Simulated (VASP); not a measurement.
Here is a VASP 6.6.1 calculation.

File INCAR:

```
SYSTEM = InSb
ALGO     = Normal         ! electronic algorithm
DIPOL    = 0.5 0.5 0.382
EDIFF    = 1E-6           ! SCF threshold, eV
ENCUT    = 400            ! plane-wave cutoff, eV
GGA      = PE             ! functional
GGA_COMPAT= .False.      
IDIPOL   = 3            
ISIF     = 2              ! what is computed and relaxed
ISMEAR   = 0              ! smearing method
IVDW     = 12             ! dispersion correction
LASPH    = .True.         ! aspherical terms in the spheres
LCHARG   = .False.        ! write CHGCAR
LDIPOL   = .True.       
LREAL    = .False.        ! projectors in reciprocal space
LWAVE    = .False.        ! write WAVECAR
NBANDS   = 26             ! bands
NELM     = 120            ! most SCF steps
NELMDL   = -8           
PREC     = Accurate       ! precision mode
SIGMA    = 0.05           ! smearing width, eV
```

Contents of KPOINTS:

```
k-points
0
Gamma
  6 6 1
  0 0 0
```

File POSCAR:

```
InSb
1.0
    4.6453219063      0.0000000000      0.0000000000
   -2.3226609532      4.0229667796      0.0000000000
    0.0000000000      0.0000000000     19.0491162848
In Sb
2 2
Direct
    0.3333333333      0.6666666667      0.2768925374
    0.0000000000      1.0000000000      0.5285870554
    0.6666666667      0.3333333333      0.2362314310
    0.3333333333      0.6666666667      0.4879259491
```

Potentials or basis: VASP PAW PBE potentials, release 64 (In_d, Sb).

Command:

```bash
$ cat potpaw_PBE.64/In_d/POTCAR potpaw_PBE.64/Sb/POTCAR > POTCAR
$ mpirun -np 1 vasp_std > vasp.out
```

Question: Predict the dispersion energy per atom.

Answer: -0.188 eV.

Question: What does it give for the band gap on the k mesh?

Answer: 0.06 eV, direct.

Question: Predict the largest force.

Answer: 0.310 eV/Å.

Forces in eV/Å, atoms in the order of the input:
```
In   0.000  0.000  0.310
In   0.000  0.000 -0.063
Sb   0.000  0.000 -0.018
Sb   0.000  0.000 -0.228
```

Caveat: spin-orbit coupling is left out, which moves the levels of the heavy elements.

The PBE+D3(BJ) single point behind this (4 atoms in its input) took 67 s of wall time on one MPI rank of Intel Xeon Platinum 8559C (Emerald Rapids). The host was shared with other jobs.
